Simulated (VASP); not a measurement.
# Sc2Al (P6/mmm) in VASP: single point with PBE

Aim: the single point of Sc2Al with PBE.

Everything below comes from runs of VASP 6.6.1. Logs are shortened: lines on timing, memory, paths and dates and some standing lists are left out, and cuts for length are marked.

## (1) The cell of the first run

It takes space group P6/mmm (No. 191, hexagonal). The conventional cell has a = 4.586 Å, b = 4.586 Å, c = 6.384 Å, α = 90.00°, β = 90.00°, γ = 120.00°. Sc (site symmetry mmm) has 4 Sc at 2.29 Å and 4 Al at 2.55 Å within 3.0 Å. Within 2.8 Å of Sc (site symmetry 6/mmm) lie 2 Al at 2.09 Å. Within 2.8 Å of Al (site symmetry 6mm) lie 7 Sc at 2.09 to 2.55 Å and 1 Al at 2.21 Å.

## (2) Single point, PBE

File INCAR:

```
SYSTEM = Sc2Al
PREC = Accurate
ENCUT = 520
EDIFF = 1E-6
ISMEAR = 0
SIGMA = 0.1
LREAL = .False.
LASPH = .True.
NELM = 80
ALGO = Normal
ISIF = 2
LWAVE = .False.
LCHARG = .False.
GGA = PE
NBANDS = 34
```

File KPOINTS:

```
Automatic mesh
0
Gamma
  6 6 4
  0 0 0
```

File POSCAR:

```
Sc2Al
1.0
    4.5860924100      0.0000000000      0.0000000000
   -2.2930462000      3.9716725300      0.0000000000
    0.0000000000      0.0000000000      6.3840062100
Sc Al
4 2
Direct
    0.5000000000      0.0000000000      0.5000000000
    0.0000000000      0.5000000000      0.5000000000
    0.5000000000      0.5000000000      0.5000000000
    0.0000000000      0.0000000000      0.0000000000
    0.0000000000      0.0000000000      0.6730099100
    0.0000000000      0.0000000000      0.3269900900
```

Potentials or basis: VASP PAW PBE potentials, release 64 (Sc_sv, Al).

Launch:

```
cat potpaw_PBE.64/Sc_sv/POTCAR potpaw_PBE.64/Al/POTCAR > POTCAR
mpirun -np 1 vasp_std > vasp.out
```

OUTCAR:

```text
SYSTEM = Sc2Al
   PREC = Accurate
   ENCUT = 520
   EDIFF = 1E-6
   ISMEAR = 0
   LREAL = .False.
   LASPH = .True.
   NELM = 80
   ISIF = 2
   GGA = PE

 ion  position               nearest neighbor table
   1  0.500  0.000  0.500-   3 2.29   3 2.29   2 2.29   2 2.29   5 2.55   5 2.55   6 2.55   6 2.55

   2  0.000  0.500  0.500-   3 2.29   3 2.29   1 2.29   1 2.29   5 2.55   6 2.55   5 2.55   6 2.55

   3  0.500  0.500  0.500-   1 2.29   1 2.29   2 2.29   2 2.29   5 2.55   6 2.55   5 2.55   6 2.55

   4  0.000  0.000  0.000-   5 2.09   6 2.09
   5  0.000  0.000  0.673-   4 2.09   6 2.21   2 2.55   2 2.55   1 2.55   1 2.55   3 2.55   3 2.55

   6  0.000  0.000  0.327-   4 2.09   5 2.21   2 2.55   2 2.55   1 2.55   1 2.55   3 2.55   3 2.55

  LATTYP: Found a hexagonal cell.
 ALAT       =     4.5860924100
 C/A-ratio  =     1.3920361038

  Lattice vectors:

 A1 = (   4.5860924100,   0.0000000000,   0.0000000000)
 A2 = (  -2.2930462000,   3.9716725300,   0.0000000000)
 A3 = (   0.0000000000,   0.0000000000,   6.3840062100)

Analysis of symmetry for initial positions (statically):
=====================================================================
 Subroutine PRICEL returns:
 Original cell was already a primitive cell.

 Routine SETGRP: Setting up the symmetry group for a
 hexagonal supercell.

 Subroutine GETGRP returns: Found 24 space group operations
 (whereof 24 operations were pure point group operations)
 out of a pool of 24 trial point group operations.

The static configuration has the point symmetry D_6h.

Analysis of symmetry for dynamics (positions and initial velocities):
=====================================================================
 Subroutine PRICEL returns:
 Original cell was already a primitive cell.

 Routine SETGRP: Setting up the symmetry group for a
 hexagonal supercell.

 Subroutine GETGRP returns: Found 24 space group operations
 (whereof 24 operations were pure point group operations)
 out of a pool of 24 trial point group operations.

The dynamic configuration has the point symmetry D_6h.

 Subroutine INISYM returns: Found 24 space group operations
 (whereof 24 operations are pure point group operations),
 and found     1 'primitive' translations

----------------------------------------------------------------------------------------

                                     Primitive cell

  volume of cell :     116.2812

[... 95 lines left out ...]
   NSW    =      0    number of steps for IOM
   IBRION =     -1    ionic relax: 0-MD 1-quasi-New 2-CG
   NFREE  =      0    steps in history (QN), initial steepest desc. (CG)
   ISIF   =      2    stress and relaxation
   ISYM   =      2    0-nonsym 1-usesym 2-fastsym
   POTIM  = 0.5000    time-step for ionic-motion
   TEBEG  =    0.0;   TEEND  =   0.0 temperature during run
   PSTRESS=    0.0 pullay stress
   NELECT =      50.0000    total number of electrons
   NUPDOWN=      -1.0000    fix difference up-down
   EMIN   =  10.00;   EMAX   =-10.00  energy-range for DOS
   EFERMI =   0.00;   METHOD = LEGACY
   ISMEAR =     0;   SIGMA  =   0.10  broadening in eV -4-tet -1-fermi 0-gaus
   EFERMI_NEDOS =   21; number of points for ismear=-14 and -15
   IALGO  =     38    algorithm
   IMIX   =      4    mixing-type and parameters
     AMIX     =   0.40;   BMIX     =  1.00
     AMIX_MAG =   1.60;   BMIX_MAG =  1.00
  volume/ion in A,a.u.               =      19.38       130.78
  Fermi-wavevector in a.u.,A,eV,Ry     =   1.235649  2.335037 20.773749  1.526828
  Thomas-Fermi vector in A             =   2.370289
   LORBIT       =      0    0 simple, 1 ext, 2 COOP (PROOUT), +10 PAW based schemes
   GGA     = PE    functional components
   LHFCALC =     F    Hartree Fock is set to
   AEXX    =    0.0000 exact exchange contribution
   IVDW    =     0    specifies the selected vdW correction
   LEPSILON=     F    determine dielectric tensor
   LRPA    =     F    only Hartree local field effects (RPA)
 non-spin polarized calculation
 Gauss-broadening in eV      SIGMA  =   0.10
  energy-cutoff  :      520.00
  volume of cell :      116.28
 maximum number of plane-waves:      3174
 NGX is ok and might be reduce to    36
   NGX = 17   NGY = 17   NGZ = 23

 number of electron      49.9999997 magnetization

 Free energy of the ion-electron system (eV)
  ---------------------------------------------------
  ext. energy  EPLUGINS =         0.00000000
  ---------------------------------------------------
  free energy    TOTEN  =       -17.50030886 eV

  energy without entropy =      -17.47151901  energy(sigma->0) =      -17.48591393

 E-fermi :   4.5990     XC(G=0):  -9.8409

 val. band max:        4.5909770031   @ k =   0.5000   0.0000   0.5000
 cond. band min:       4.6500713893   @ k =   0.3333   0.3333   0.5000
 fundamental gap:      0.0590943862
 Fermi energy:         4.5990044977

 k-point     1 :       0.0000    0.0000    0.0000
  band No.  band energies     occupation
      1     -44.9591      2.00000
      2     -44.0058      2.00000
      3     -42.7752      2.00000
      4     -42.7752      2.00000
      5     -25.0801      2.00000
      6     -23.9504      2.00000
[... 766 lines left out ...]
     33       6.5932      0.00000
     34       7.2289      0.00000

------------------------ aborting loop because EDIFF is reached ----------------------------------------

  FORCE on cell =-STRESS in cart. coord.  units (eV):
  Direction    XX          YY          ZZ          XY          YZ          ZX
  --------------------------------------------------------------------------------------
  -------------------------------------------------------------------------------------
  Total       35.0150833     35.0150833     36.6780699      0.0000000     -0.0000000      0.0000000
  in kB      482.4543324    482.4543321    505.3677462      0.0000006     -0.0000000      0.0000000
  external PRESSURE =     490.0921369 kB  Pullay stress =       0.0000000 kB

 VOLUME and BASIS-vectors are now :
 -----------------------------------------------------------------------------
  energy-cutoff  :      520.00
  volume of cell :      116.28
      direct lattice vectors                 reciprocal lattice vectors
     4.586092410  0.000000000  0.000000000     0.218050556  0.125891547  0.000000000
    -2.293046200  3.971672530  0.000000000     0.000000000  0.251783095  0.000000000
     0.000000000  0.000000000  6.384006210     0.000000000  0.000000000  0.156641452

 POSITION                                       TOTAL-FORCE (eV/Angst)
 -----------------------------------------------------------------------------------
      2.29305      0.00000      3.19200         0.000000     -0.000000      0.000000
     -1.14652      1.98584      3.19200         0.000000     -0.000000      0.000000
      1.14652      1.98584      3.19200         0.000000     -0.000000      0.000000
      0.00000      0.00000      0.00000         0.000000     -0.000000      0.000000
      0.00000      0.00000      4.29650         0.000000     -0.000000     -0.405413
      0.00000      0.00000      2.08751        -0.000000      0.000000      0.405413
 -----------------------------------------------------------------------------------
    total drift:                                0.000000      0.000000      0.000000

  FREE ENERGIE OF THE ION-ELECTRON SYSTEM (eV)
  ---------------------------------------------------
  free  energy   TOTEN  =       -17.5003088551 eV

  energy  without entropy=      -17.4715190082  energy(sigma->0) =      -17.48591393
```

Wall time 1.7 min (1 thread of Intel Xeon 6975P-C, shared host); peak memory 0.27 GiB.

Results:

```
Free energy            : -17.5003 eV
Pressure               : 49.0 GPa
Largest force          : 0.405 eV/Å
Band gap on the k mesh : zero (band 25 reaches 5.39 eV, above the bottom of band 26 at 4.32 eV)
```

Forces in eV/Å, atoms in the order of the input:
```
Sc   0.000  0.000  0.000
Sc   0.000  0.000  0.000
Sc   0.000  0.000  0.000
Sc   0.000  0.000  0.000
Al   0.000  0.000 -0.405
Al   0.000  0.000  0.405
```
